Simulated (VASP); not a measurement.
# SiC20 in VASP: a series of runs

The runs below take SiC20 through single point, with PBE+D3(BJ).

Program: VASP 6.6.1. These are calculated values, not measurements. Logs are shortened: lines on timing, memory, paths and dates and some standing lists are left out, and cuts for length are marked.

### 1 The cell of the first run

The cell holds a slab with vacuum, 21 atoms: a = 4.930 Å, b = 7.180 Å, c = 22.129 Å, α = 90.00°, β = 90.00°, γ = 99.88°.

### 2 Single point, PBE+D3(BJ)

Input file INCAR:

```
SYSTEM = SiC20
PREC = Accurate
ENCUT = 520
EDIFF = 1E-6
ISMEAR = 0
SIGMA = 0.1
LREAL = Auto
LASPH = .TRUE.
NELM = 80
ALGO = Normal
ISIF = 2
LWAVE = .FALSE.
LCHARG = .FALSE.
LDIPOL = .TRUE.
IDIPOL = 3
DIPOL = 0.5 0.5 0.306
GGA = PE
IVDW = 12
NBANDS = 58
```

Input file KPOINTS:

```
Automatic mesh
0
G
  6 4 1
  0 0 0
```

Input file POSCAR:

```
SiC20
1.0
    4.9300510483      0.0000000000      0.0000000000
   -1.2325127621      7.0736882673      0.0000000000
    0.0000000000      0.0000000000     22.1293523549
C Si
20 1
Direct
    0.3858166895      0.5432667578      0.1807554029
    0.8858166895      0.5432667578      0.1807554029
    0.2722014076      0.0888056305      0.2267404590
    0.7722014076      0.0888056305      0.2267404590
    0.4009962183      0.6039848731      0.2420688497
    0.9009962183      0.6039848731      0.2420688497
    0.0297911243      0.1191644973      0.2573972018
    0.5297911243      0.1191644973      0.2573972018
    0.1585861258      0.6343445031      0.2727255152
    0.6585861258      0.6343445031      0.2727255152
    0.0461074868      0.1844301691      0.3199090572
    0.5461074868      0.1844301691      0.3199090572
    0.1537589873      0.6150359018      0.3368154657
    0.6537589873      0.6150359018      0.3368154657
    0.3084764848      0.2339064522      0.3480645378
    0.8084764848      0.2339064522      0.3480645378
    0.3880568074      0.5522270554      0.3629961795
    0.8880568074      0.5522270554      0.3629961795
    0.3445502047      0.3782016492      0.3944694004
    0.8445502047      0.3782016492      0.3944694004
    0.3445502047      0.6282016492      0.5345548376
```

Potentials or basis: VASP PAW PBE potentials, release 64 (C, Si).

Started as:

```bash
cat potpaw_PBE.64/C/POTCAR potpaw_PBE.64/Si/POTCAR > POTCAR
mpirun -np 1 vasp_std > vasp.out
```

OUTCAR:

```text
SYSTEM = SiC20
   PREC = Accurate
   ENCUT = 520
   EDIFF = 1E-6
   ISMEAR = 0
   LREAL = Auto
   LASPH = .TRUE.
   NELM = 80
   ISIF = 2
   GGA = PE
   IVDW = 12
 IVDW          = 12

 ion  position               nearest neighbor table
   1  0.386  0.543  0.181-   5 1.42
   2  0.886  0.543  0.181-   6 1.42
   3  0.272  0.089  0.227-   8 1.42   7 1.42
   4  0.772  0.089  0.227-   7 1.42   8 1.42
   5  0.401  0.604  0.242-   1 1.42  10 1.42   9 1.42
   6  0.901  0.604  0.242-   2 1.42   9 1.42  10 1.42
   7  0.030  0.119  0.257-   4 1.42   3 1.42  11 1.46
   8  0.530  0.119  0.257-   3 1.42   4 1.42  12 1.46
   9  0.159  0.634  0.273-   6 1.42   5 1.42  13 1.42
  10  0.659  0.634  0.273-   5 1.42   6 1.42  14 1.42
  11  0.046  0.184  0.320-  15 1.42  16 1.42   7 1.46
  12  0.546  0.184  0.320-  16 1.42  15 1.42   8 1.46
  13  0.154  0.615  0.337-   9 1.42  18 1.43  17 1.43
  14  0.654  0.615  0.337-  10 1.42  17 1.43  18 1.43
  15  0.308  0.234  0.348-  11 1.42  12 1.42  19 1.45
  16  0.808  0.234  0.348-  12 1.42  11 1.42  20 1.45
  17  0.388  0.552  0.363-  19 1.41  14 1.43  13 1.43
  18  0.888  0.552  0.363-  20 1.41  13 1.43  14 1.43
  19  0.345  0.378  0.394-  17 1.41  15 1.45
  20  0.845  0.378  0.394-  18 1.41  16 1.45
  21  0.345  0.628  0.535-

  LATTYP: Found a simple monoclinic cell.
 ALAT       =     4.9300510483
 B/A-ratio  =     4.4886659668
 C/A-ratio  =     1.4564273888
 COS(beta)  =    -0.1716529104

  Lattice vectors:

 A1 = (   4.9300510483,   0.0000000000,   0.0000000000)
 A2 = (   0.0000000000,   0.0000000000, -22.1293523549)
 A3 = (  -1.2325127621,   7.0736882673,   0.0000000000)

Analysis of symmetry for initial positions (statically):
=====================================================================
 Subroutine PRICEL returns:
 Original cell was already a primitive cell.

 Routine SETGRP: Setting up the symmetry group for a
 simple monoclinic supercell.

 Subroutine GETGRP returns: Found  1 space group operations
 (whereof  1 operations were pure point group operations)
 out of a pool of  4 trial point group operations.

The static configuration has the point symmetry C_1 .

Analysis of symmetry for dynamics (positions and initial velocities):
=====================================================================
 Subroutine PRICEL returns:
 Original cell was already a primitive cell.

 Routine SETGRP: Setting up the symmetry group for a
 simple monoclinic supercell.

 Subroutine GETGRP returns: Found  1 space group operations
 (whereof  1 operations were pure point group operations)
 out of a pool of  4 trial point group operations.

The dynamic configuration has the point symmetry C_1 .

 Subroutine INISYM returns: Found  1 space group operations
 (whereof  1 operations are pure point group operations),
 and found     1 'primitive' translations

----------------------------------------------------------------------------------------

                                     Primitive cell

  volume of cell :     771.7312

  direct lattice vectors                    reciprocal lattice vectors
     4.930051048  0.000000000  0.000000000     0.202837656  0.035342242  0.000000000
    -1.232512762  7.073688267  0.000000000     0.000000000  0.141368967  0.000000000
     0.000000000  0.000000000 22.129352355     0.000000000  0.000000000  0.045188851

  length of vectors
     4.930051048  7.180261375 22.129352355     0.205893635  0.141368967  0.045188851

  position of ions in fractional coordinates (direct lattice)
     0.385816689  0.543266758  0.180755403
     0.885816689  0.543266758  0.180755403
     0.272201408  0.088805630  0.226740459
     0.772201408  0.088805630  0.226740459
     0.400996218  0.603984873  0.242068850
     0.900996218  0.603984873  0.242068850
[... 13 lines left out ...]
     0.844550205  0.378201649  0.394469400
     0.344550205  0.628201649  0.534554838

  ion indices of the primitive-cell ions
   primitive index   ion index
                 1           1
                 2           2
                 3           3
                 4           4
                 5           5
                 6           6
[... 13 lines left out ...]
                20          20
                21          21

----------------------------------------------------------------------------------------

 KPOINTS: Automatic mesh

Automatic generation of k-mesh.
 Grid dimensions read from file:
 generate k-points for:    6    4    1

 Generating k-lattice:

  Cartesian coordinates                     Fractional coordinates (reciprocal lattice)
     0.033806276  0.005890374  0.000000000     0.166666667  0.000000000  0.000000000
     0.000000000  0.035342242  0.000000000     0.000000000  0.250000000  0.000000000
     0.000000000  0.000000000  0.045188851     0.000000000  0.000000000  1.000000000

  Length of vectors
     0.034315606  0.035342242  0.045188851

  Shift w.r.t. Gamma in fractional coordinates (k-lattice)
     0.000000000  0.000000000  0.000000000

 Subroutine IBZKPT returns following result:
 ===========================================

 Found     14 irreducible k-points:

 Following reciprocal coordinates:
            Coordinates               Weight
  0.000000  0.000000  0.000000      1.000000
  0.166667  0.000000  0.000000      2.000000
  0.333333  0.000000  0.000000      2.000000
  0.500000  0.000000  0.000000      1.000000
  0.000000  0.250000  0.000000      2.000000
  0.166667  0.250000  0.000000      2.000000
  0.333333  0.250000  0.000000      2.000000
  0.500000  0.250000  0.000000      2.000000
 -0.333333  0.250000  0.000000      2.000000
 -0.166667  0.250000  0.000000      2.000000
  0.000000  0.500000  0.000000      1.000000
  0.166667  0.500000  0.000000      2.000000
  0.333333  0.500000  0.000000      2.000000
  0.500000  0.500000  0.000000      1.000000
   k-points           NKPTS =     14   k-points in BZ     NKDIM =     14   number of bands    NBANDS=     58
   number of dos      NEDOS =    301   number of ions     NIONS =     21
   total plane-waves  NPLWV = 362880
   dimension x,y,z NGX =    40 NGY =   54 NGZ =  168
   dimension x,y,z NGXF=    80 NGYF=  108 NGZF=  336
   ions per type =              20   1
   NGX,Y,Z   is equivalent  to a cutoff of  13.49, 12.50, 12.62 a.u.
   NGXF,Y,Z  is equivalent  to a cutoff of  26.98, 25.01, 25.24 a.u.
 SYSTEM =  SiC20
   PREC   = accura    normal or accurate (medium, high low for compatibility)
   ISTART =      0    job   : 0-new  1-cont  2-samecut
   ICHARG =      2    charge: 1-file 2-atom 10-const
   ISPIN  =      1    spin polarized calculation?
   LNONCOLLINEAR =      F non collinear calculations
   LSORBIT =      F    spin-orbit coupling
   LASPH  =      T    aspherical Exc in radial PAW
   ENCUT  =  520.0 eV  38.22 Ry    6.18 a.u.   9.17 13.35 41.15*2*pi/ulx,y,z
   NELM   =     80;   NELMIN=  2; NELMDL= -5     # of ELM steps
   EDIFF  = 0.1E-05   stopping-criterion for ELM
   LREAL  =      T    real-space projection
   EDIFFG = 0.1E-04   stopping-criterion for IOM
   NSW    =      0    number of steps for IOM
   IBRION =     -1    ionic relax: 0-MD 1-quasi-New 2-CG
   NFREE  =      0    steps in history (QN), initial steepest desc. (CG)
   ISIF   =      2    stress and relaxation
   ISYM   =      2    0-nonsym 1-usesym 2-fastsym
   POTIM  = 0.5000    time-step for ionic-motion
   TEBEG  =    0.0;   TEEND  =   0.0 temperature during run
   PSTRESS=    0.0 pullay stress
   NELECT =      84.0000    total number of electrons
   NUPDOWN=      -1.0000    fix difference up-down
   EMIN   =  10.00;   EMAX   =-10.00  energy-range for DOS
   EFERMI =   0.00;   METHOD = LEGACY
   ISMEAR =     0;   SIGMA  =   0.10  broadening in eV -4-tet -1-fermi 0-gaus
   EFERMI_NEDOS =   21; number of points for ismear=-14 and -15
   IALGO  =     38    algorithm
   IMIX   =      4    mixing-type and parameters
     AMIX     =   0.40;   BMIX     =  1.00
     AMIX_MAG =   1.60;   BMIX_MAG =  1.00
  volume/ion in A,a.u.               =      36.75       248.00
  Fermi-wavevector in a.u.,A,eV,Ry     =   0.781650  1.477105  8.312852  0.610977
  Thomas-Fermi vector in A             =   1.885212
   LORBIT       =      0    0 simple, 1 ext, 2 COOP (PROOUT), +10 PAW based schemes
   GGA     = PE    functional components
   LHFCALC =     F    Hartree Fock is set to
   AEXX    =    0.0000 exact exchange contribution
   IVDW    =    12    specifies the selected vdW correction
   LEPSILON=     F    determine dielectric tensor
   LRPA    =     F    only Hartree local field effects (RPA)
 non-spin polarized calculation
 Gauss-broadening in eV      SIGMA  =   0.10
  energy-cutoff  :      520.00
  volume of cell :      771.73
 maximum number of plane-waves:     20814
 NGX is ok and might be reduce to    40

 dipolmoment           0.000000      0.000000      0.212704 electrons x Angstroem

 number of electron      84.0000001 magnetization

 dipolmoment           0.000000      0.000000     -0.618152 electrons x Angstroem

 Free energy of the ion-electron system (eV)
  ---------------------------------------------------
  ext. energy  EPLUGINS =         0.00000000
  ---------------------------------------------------
  free energy    TOTEN  =      -160.65719655 eV

  energy without entropy =     -160.53353331  energy(sigma->0) =     -160.59536493

 E-fermi :  -3.1320     XC(G=0):  -3.7230

 val. band max:       -3.1378740068   @ k =   0.3333   0.2500   0.0000
 cond. band min:      -3.1286484425   @ k =   0.0000   0.2500   0.0000
 fundamental gap:      0.0092255643
 Fermi energy:        -3.1320465846

 k-point     1 :       0.0000    0.0000    0.0000
  band No.  band energies     occupation
      1     -22.6094      2.00000
      2     -21.3934      2.00000
      3     -20.1738      2.00000
      4     -18.7950      2.00000
      5     -18.7216      2.00000
      6     -18.1348      2.00000
[... 46 lines left out ...]
     53       0.3718      0.00000
     54       0.4538      0.00000
[... 739 lines left out ...]
     53       0.5847      0.00000
     54       0.5939      0.00000
 [bands above 54 left out]

------------------------ aborting loop because EDIFF is reached ----------------------------------------

 vacuum level on the upper side and lower side of the slab       (xc-potential included)        -1.755         1.419

 Edisp (eV)   -2.34572

 E8    (eV) :    -0.7134

  FORCE on cell =-STRESS in cart. coord.  units (eV):
  Direction    XX          YY          ZZ          XY          YZ          ZX
  --------------------------------------------------------------------------------------
  -------------------------------------------------------------------------------------
  Total     -10.63957     0.25422    -6.08620     0.02435    -3.63602     0.04477
  in kB     -22.08862     0.52777   -12.63546     0.05054    -7.54868     0.09294
  external pressure =      -11.40 kB  Pullay stress =        0.00 kB

 VOLUME and BASIS-vectors are now :
 -----------------------------------------------------------------------------
  energy-cutoff  :      520.00
  volume of cell :      771.73
      direct lattice vectors                 reciprocal lattice vectors
     4.930051048  0.000000000  0.000000000     0.202837656  0.035342242  0.000000000
    -1.232512762  7.073688267  0.000000000     0.000000000  0.141368967  0.000000000
     0.000000000  0.000000000 22.129352355     0.000000000  0.000000000  0.045188851

 POSITION                                       TOTAL-FORCE (eV/Angst)
 -----------------------------------------------------------------------------------
      1.23251      3.84290      4.00000         0.004214      0.370036      1.469007
      3.69754      3.84290      4.00000         0.002464      0.354255      1.463949
      1.23251      0.62818      5.01762        -0.002738      0.509047      1.767480
      3.69754      0.62818      5.01762        -0.004177      0.457871      1.798529
      1.23251      4.27240      5.35683        -0.005984      0.549241     -2.526062
      3.69754      4.27240      5.35683        -0.001519      0.570493     -2.514528
[... 13 lines left out ...]
      3.69754      2.67528      8.72935        -0.048409      0.031988      0.166090
      0.92438      4.44370     11.82935         0.017696     -0.267326     -0.522200
 -----------------------------------------------------------------------------------
    total drift:                               -0.037969     -0.002797      0.020119

  FREE ENERGIE OF THE ION-ELECTRON SYSTEM (eV)
  ---------------------------------------------------
  free  energy   TOTEN  =      -163.0029143370 eV

  energy  without entropy=     -162.8792510991  energy(sigma->0) =     -162.94108272

 vacuum level on the upper side and lower side of the slab         0.793         4.049
```

Run time: 12 min. Hardware: 1 thread of AMD EPYC 9R45 (Zen 5), shared host; peak memory 0.88 GiB.

Results:

- Free energy: -163.0029 eV
- Largest force: 2.585 eV/Å
- Band gap on the k mesh: zero (bands 42 and 43 overlap by 0.03 eV)
- Dispersion energy per atom: -0.112 eV

Forces in eV/Å, atoms in the order of the input:
```
C    0.004  0.370  1.469
C    0.002  0.354  1.464
C   -0.003  0.509  1.767
C   -0.004  0.458  1.799
C   -0.006  0.549 -2.526
C   -0.002  0.570 -2.515
C   -0.022 -0.782 -1.622
C    0.015 -0.776 -1.644
C   -0.003 -0.623  0.788
C    0.008 -0.633  0.776
C    0.026  0.031  0.001
C   -0.024  0.030  0.027
C    0.005  0.012 -0.069
C   -0.017  0.004 -0.055
C   -0.017 -0.256 -0.037
C    0.022 -0.073  0.021
C   -0.010  0.363  0.073
C    0.016  0.066  0.045
C    0.039  0.063  0.593
C   -0.048  0.032  0.166
Si   0.018 -0.267 -0.522
```

### 3 Single point, PBE+D3(BJ)

Input file INCAR:

```
  PREC = Accurate
  ENCUT = 520
  EDIFF = 1E-7
  ISMEAR = 0
  SIGMA = 0.1
  LREAL = Auto
  LASPH = True
  NELM = 60
  ALGO = Normal
  ISIF = 2
  LWAVE = False
  LCHARG = False
  LDIPOL = True
  IDIPOL = 3
  DIPOL = 0.5 0.5 0.306
  GGA = PE
  IVDW = 12
  NBANDS = 58
```

Input file KPOINTS:

```
regular mesh
0
Gamma
  6 4 1
```

POSCAR, as its differences from that of step 2:

```diff
@@ -28,2 +28,2 @@
     0.8445502047      0.3782016492      0.3944694004
-    0.3445502047      0.6282016492      0.5345548376
+    0.4695502047      0.3782016492      0.5345548376
```

Potentials or basis: VASP PAW PBE potentials, release 64 (C, Si).

Started as:

```bash
cat potpaw_PBE.64/C/POTCAR potpaw_PBE.64/Si/POTCAR > POTCAR
mpirun -np 1 vasp_std > vasp.out
```

It took 14 min on 1 thread of AMD EPYC 9R45 (Zen 5), shared host; peak memory 0.88 GiB.

The run converged. Its results:

* Free energy: -163.4503 eV
* Largest force: 2.489 eV/Å
* Band gap on the k mesh: zero (bands 42 and 43 overlap by 0.05 eV)
* Dispersion energy per atom: -0.112 eV

Forces in eV/Å, atoms in the order of the input:
```
C    0.002  0.319  1.364
C    0.003  0.332  1.382
C    0.059  0.543  1.720
C   -0.076  0.589  1.708
C    0.001  0.600 -2.374
C    0.003  0.564 -2.424
C    0.015 -0.858 -1.592
C   -0.012 -0.857 -1.479
C   -0.005 -0.605  0.664
C    0.001 -0.570  0.690
C    0.085 -0.012 -0.028
C   -0.065  0.002 -0.033
C    0.085 -0.102 -0.003
C   -0.089 -0.036 -0.024
C    0.059 -0.307 -0.100
C   -0.084 -0.076  0.088
C    0.069  0.518 -0.037
C   -0.101  0.123  0.160
C   -0.131 -0.133  1.309
C    0.225 -0.001  0.251
Si  -0.044 -0.031 -1.241
```

Levels at points of the mesh, in eV from the Fermi level:
| k point | band 40 | band 41 | band 42 | band 43 | band 44 | band 45 |
| --- | --- | --- | --- | --- | --- | --- |
| (0.00, 0.00, 0.00) | -0.82 | -0.36 | -0.06 | 0.04 | 0.18 | 0.55 |
| (0.50, 0.00, 0.00) | -0.28 | -0.14 | -0.07 | 0.15 | 0.35 | 0.36 |
| (0.00, 0.50, 0.00) | -0.82 | -0.36 | -0.17 | -0.05 | 0.28 | 0.56 |
| (0.50, 0.50, 0.00) | -0.27 | -0.10 | -0.02 | 0.10 | 0.34 | 0.36 |
